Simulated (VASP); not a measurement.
The system is PbS2.

```
Pb S
1.0
     1.91823    1.10749    5.32799
    -1.91823    1.10749    5.32799
     0.00000   -2.21498    5.32799
Pb S
1 2
Direct
  0.99851 0.99851 0.99851
  0.44068 0.44068 0.44068
  0.22748 0.22748 0.22748
```

```yaml
Program: VASP 6.6.1
Task: relaxation of cell and atoms
Functional: r2SCAN
Dispersion: rVV10
Potentials_or_basis: VASP PAW PBE potentials, release 64 (Pb_d, S)
Cutoff: 600 eV
k_mesh: 8 × 8 × 8
Occupations: fermi-dirac, width 0.02 eV
Spin: no spin polarisation
```

At the start: pressure 0.4 GPa; volume 22.64 Å³/atom.

Problem. How do energy, volume and symmetry change on relaxing?

Solution. Over 7 steps the energy falls by 3.6 meV/atom and the volume is 22.95 Å³/atom (+1.4 %); space group R3m (No. 160, to 0.1 Å) before and after.

Step by step:
```
step  energy change (eV)  largest force (eV/Å)  pressure (GPa)  volume (Å³)
   1              0.0000                0.2313            0.40        67.91
   2             -0.0052                0.1778           -0.01        68.46
   3             -0.0083                0.1277           -0.59        69.33
   4             -0.0104                0.0527            0.18        68.75
   5             -0.0105                0.0452            0.04        68.85
   6             -0.0108                0.0149            0.02        68.86
   7             -0.0108                0.0024            0.01        68.86
```

Final structure:
```
Pb S
1.0
     1.91798    1.10734    5.40353
    -1.91798    1.10734    5.40353
     0.00000   -2.21469    5.40353
Pb S
1 2
Cartesian
  0.0000 0.0000 16.1905
  0.0000 0.0000 7.0997
  0.0000 0.0000 3.7274
```

Caveat: the PAW data sets were made with another functional, which shifts forces and pressure a little.

The VASP run behind this (3 atoms in its input) needed 92 min on one MPI rank of Intel Xeon Platinum 8259CL (Skylake/Cascade Lake). The command was `mpirun -np 1 vasp_std > vasp.out`. The host was shared with other jobs.
